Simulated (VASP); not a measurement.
# BaO (Fm-3m) in VASP: notebook, part 2 of 2

VASP 6.6.1.

**3. Single point, r2SCAN**

This run uses another cell than the first one, of 21.64 Å³/atom.

Contents of POSCAR:

```
BaO
1.0
    0.0000000000      2.7867887712      2.7867887712
    2.7867887712      0.0000000000      2.7867887712
    2.7867887712      2.7867887712      0.0000000000
Ba O
1 1
Direct
    0.5000000000      0.5000000000      0.5000000000
    0.0000000000      0.0000000000      0.0000000000
```

Contents of INCAR.step1:

```
SYSTEM = BaO
PREC = Accurate
ENCUT = 1480
ISMEAR = 0
SIGMA = 0.05
LREAL = .False.
LASPH = .True.
NELM = 120
NBANDS = 15
GGA = PE
ALGO = Normal
EDIFF = 1E-5
LWAVE = .True.
LCHARG = .False.
GGA_COMPAT = .False.
```

Contents of INCAR.step2:

```
SYSTEM = BaO
PREC = Accurate
ENCUT = 1480
EDIFF = 1E-6
ISMEAR = 0
SIGMA = 0.05
LREAL = .False.
LASPH = .True.
NELM = 120
ALGO = Normal
ISIF = 2
LWAVE = .False.
LCHARG = .False.
METAGGA = R2SCAN
LMIXTAU = .True.
NBANDS = 15
ISTART = 1
GGA_COMPAT = .False.
```

Contents of KPOINTS:

```
Automatic mesh
0
Gamma
  8 8 8
  0 0 0
```

Potentials or basis: VASP PAW PBE potentials, release 64 (Ba_sv, O_h).

Started as:

```
$ cat potpaw_PBE.64/Ba_sv/POTCAR potpaw_PBE.64/O_h/POTCAR > POTCAR
$ cp INCAR.step1 INCAR
$ mpirun -np 1 vasp_std > vasp.out
$ cp INCAR.step2 INCAR
$ mpirun -np 1 vasp_std > vasp.out
```

OUTCAR:

```text
SYSTEM = BaO
   PREC = Accurate
   ENCUT = 1480
   EDIFF = 1E-6
   ISMEAR = 0
   LREAL = .False.
   LASPH = .True.
   NELM = 120
   ISIF = 2
   METAGGA = R2SCAN
   ISTART = 1

 ion  position               nearest neighbor table
   1  0.500  0.500  0.500-   2 2.79   2 2.79   2 2.79   2 2.79   2 2.79   2 2.79
   2  0.000  0.000  0.000-   1 2.79   1 2.79   1 2.79   1 2.79   1 2.79   1 2.79

  LATTYP: Found a face centered cubic cell.
 ALAT       =     5.5735775424

  Lattice vectors:

 A1 = (   0.0000000000,   2.7867887712,   2.7867887712)
 A2 = (   2.7867887712,   0.0000000000,   2.7867887712)
 A3 = (   2.7867887712,   2.7867887712,   0.0000000000)

Analysis of symmetry for initial positions (statically):
=====================================================================
 Subroutine PRICEL returns:
 Original cell was already a primitive cell.

 Routine SETGRP: Setting up the symmetry group for a
 face centered cubic supercell.

 Subroutine GETGRP returns: Found 48 space group operations
 (whereof 48 operations were pure point group operations)
 out of a pool of 48 trial point group operations.

The static configuration has the point symmetry O_h .

Analysis of symmetry for dynamics (positions and initial velocities):
=====================================================================
 Subroutine PRICEL returns:
 Original cell was already a primitive cell.

 Routine SETGRP: Setting up the symmetry group for a
 face centered cubic supercell.

 Subroutine GETGRP returns: Found 48 space group operations
 (whereof 48 operations were pure point group operations)
 out of a pool of 48 trial point group operations.

The dynamic configuration has the point symmetry O_h .

 Subroutine INISYM returns: Found 48 space group operations
 (whereof 48 operations are pure point group operations),
 and found     1 'primitive' translations

----------------------------------------------------------------------------------------

                                     Primitive cell

  volume of cell :      43.2855

  direct lattice vectors                    reciprocal lattice vectors
     0.000000000  2.786788771  2.786788771    -0.179417976  0.179417976  0.179417976
     2.786788771  0.000000000  2.786788771     0.179417976 -0.179417976  0.179417976
     2.786788771  2.786788771  0.000000000     0.179417976  0.179417976 -0.179417976

  length of vectors
     3.941114476  3.941114476  3.941114476     0.310761050  0.310761050  0.310761050

  position of ions in fractional coordinates (direct lattice)
     0.500000000  0.500000000  0.500000000
     0.000000000  0.000000000  0.000000000

  ion indices of the primitive-cell ions
   primitive index   ion index
                 1           1
                 2           2

----------------------------------------------------------------------------------------

 KPOINTS: Automatic mesh

Automatic generation of k-mesh.
 Grid dimensions read from file:
 generate k-points for:    8    8    8

 Generating k-lattice:

  Cartesian coordinates                     Fractional coordinates (reciprocal lattice)
[... 42 lines left out ...]
   k-points           NKPTS =     29   k-points in BZ     NKDIM =     29   number of bands    NBANDS=     15
   number of dos      NEDOS =    301   number of ions     NIONS =      2
   total plane-waves  NPLWV = 125000
   dimension x,y,z NGX =    50 NGY =   50 NGZ =   50
   dimension x,y,z NGXF=   100 NGYF=  100 NGZF=  100
   ions per type =               1   1
   NGX,Y,Z   is equivalent  to a cutoff of  21.09, 21.09, 21.09 a.u.
   NGXF,Y,Z  is equivalent  to a cutoff of  42.18, 42.18, 42.18 a.u.
 SYSTEM =  BaO
   PREC   = accura    normal or accurate (medium, high low for compatibility)
   ISTART =      1    job   : 0-new  1-cont  2-samecut
   ICHARG =      0    charge: 1-file 2-atom 10-const
   ISPIN  =      1    spin polarized calculation?
   LNONCOLLINEAR =      F non collinear calculations
   LSORBIT =      F    spin-orbit coupling
   LASPH  =      T    aspherical Exc in radial PAW
   ENCUT  = 1480.0 eV 108.78 Ry   10.43 a.u.  12.36 12.36 12.36*2*pi/ulx,y,z
   NELM   =    120;   NELMIN=  2; NELMDL=  0     # of ELM steps
   EDIFF  = 0.1E-05   stopping-criterion for ELM
   LREAL  =      F    real-space projection
   EDIFFG = 0.1E-04   stopping-criterion for IOM
   NSW    =      0    number of steps for IOM
   IBRION =     -1    ionic relax: 0-MD 1-quasi-New 2-CG
   NFREE  =      0    steps in history (QN), initial steepest desc. (CG)
   ISIF   =      2    stress and relaxation
   ISYM   =      2    0-nonsym 1-usesym 2-fastsym
   POTIM  = 0.5000    time-step for ionic-motion
   TEBEG  =    0.0;   TEEND  =   0.0 temperature during run
   PSTRESS=    0.0 pullay stress
   NELECT =      16.0000    total number of electrons
   NUPDOWN=      -1.0000    fix difference up-down
   EMIN   =  10.00;   EMAX   =-10.00  energy-range for DOS
   EFERMI =   0.00;   METHOD = LEGACY
   ISMEAR =     0;   SIGMA  =   0.05  broadening in eV -4-tet -1-fermi 0-gaus
   EFERMI_NEDOS =   21; number of points for ismear=-14 and -15
   IALGO  =     38    algorithm
   IMIX   =      4    mixing-type and parameters
     AMIX     =   0.40;   BMIX     =  1.00
     AMIX_MAG =   1.60;   BMIX_MAG =  1.00
  volume/ion in A,a.u.               =      21.64       146.05
  Fermi-wavevector in a.u.,A,eV,Ry     =   1.174900  2.220238 18.781335  1.380389
  Thomas-Fermi vector in A             =   2.311289
   LORBIT       =      0    0 simple, 1 ext, 2 COOP (PROOUT), +10 PAW based schemes
   METAGGA = R2SCAN    functional components
   LHFCALC =     F    Hartree Fock is set to
   AEXX    =    0.0000 exact exchange contribution
   IVDW    =     0    specifies the selected vdW correction
   LEPSILON=     F    determine dielectric tensor
   LRPA    =     F    only Hartree local field effects (RPA)
 non-spin polarized calculation
 Gauss-broadening in eV      SIGMA  =   0.05
  energy-cutoff  :     1480.00
  volume of cell :       43.29
 maximum number of plane-waves:      5642
 NGX is ok and might be reduce to    50

 number of electron      16.0000000 magnetization

 Free energy of the ion-electron system (eV)
  ---------------------------------------------------
  ext. energy  EPLUGINS =         0.00000000
  ---------------------------------------------------
  free energy    TOTEN  =       -37.83833574 eV

  energy without entropy =      -37.83833574  energy(sigma->0) =      -37.83833574

 E-fermi :   1.9187     XC(G=0): -10.0747

 val. band max:        1.6967154584   @ k =   0.5000   0.5000   0.0000
 cond. band min:       4.0694050434   @ k =   0.5000   0.5000   0.0000
 fundamental gap:      2.3726895851
 Fermi energy:         1.9186504589

 k-point     1 :       0.0000    0.0000    0.0000
  band No.  band energies     occupation
      1     -24.9778      2.00000
      2     -14.2295      2.00000
      3      -9.0948      2.00000
      4      -9.0948      2.00000
      5      -9.0948      2.00000
      6       1.3745      2.00000
      7       1.3745      2.00000
      8       1.3745      2.00000
      9       5.7417      0.00000
     10       6.8327      0.00000
     11       6.8327      0.00000
     12       6.8327      0.00000
     13       9.2288      0.00000
     14       9.2288      0.00000
[... 401 lines left out ...]
      2     -14.7324      2.00000
      3      -9.7079      2.00000
      4      -9.6804      2.00000
      5      -9.2146      2.00000
      6       0.2327      2.00000
      7       0.8090      2.00000
      8       0.8736      2.00000
      9       6.9286      0.00000
     10       7.5570      0.00000
     11      10.0081      0.00000
     12      10.0580      0.00000
     13      12.3145      0.00000
     14      13.9728      0.00000
     15      14.5865      0.00000

 [... further k-points ...]

------------------------ aborting loop because EDIFF is reached ----------------------------------------

  FORCE on cell =-STRESS in cart. coord.  units (eV):
  Direction    XX          YY          ZZ          XY          YZ          ZX
  --------------------------------------------------------------------------------------
  -------------------------------------------------------------------------------------
  Total        0.0956714      0.0956714      0.0956714      0.0000000     -0.0000000     -0.0000000
  in kB        3.5411993      3.5411993      3.5411993      0.0000000     -0.0000000     -0.0000000
  external PRESSURE =       3.5411993 kB  Pullay stress =       0.0000000 kB

 VOLUME and BASIS-vectors are now :
 -----------------------------------------------------------------------------
  energy-cutoff  :     1480.00
  volume of cell :       43.29
      direct lattice vectors                 reciprocal lattice vectors
     0.000000000  2.786788771  2.786788771    -0.179417976  0.179417976  0.179417976
     2.786788771  0.000000000  2.786788771     0.179417976 -0.179417976  0.179417976
     2.786788771  2.786788771  0.000000000     0.179417976  0.179417976 -0.179417976

 POSITION                                       TOTAL-FORCE (eV/Angst)
 -----------------------------------------------------------------------------------
      2.78679      2.78679      2.78679        -0.000000     -0.000000     -0.000000
      0.00000      0.00000      0.00000         0.000000      0.000000      0.000000
 -----------------------------------------------------------------------------------
    total drift:                                0.000000     -0.000000     -0.000000

  FREE ENERGIE OF THE ION-ELECTRON SYSTEM (eV)
  ---------------------------------------------------
  free  energy   TOTEN  =       -37.8383357424 eV

  energy  without entropy=      -37.8383357423  energy(sigma->0) =      -37.83833574
```

Wall time 5.4 min (1 thread of Intel Xeon Platinum 8259CL at 2.50GHz (Skylake/Cascade Lake), shared host); peak memory 0.46 GiB.

Results:

```yaml
Free_energy: -37.8383 eV
Pressure: 0.4 GPa
Band_gap_on_the_k_mesh: 2.37 eV
```

Caveat: the PAW data sets were made with another functional, which shifts forces and pressure a little; spin-orbit coupling is left out, which moves the levels of the heavy elements. A k mesh can miss the band edges.
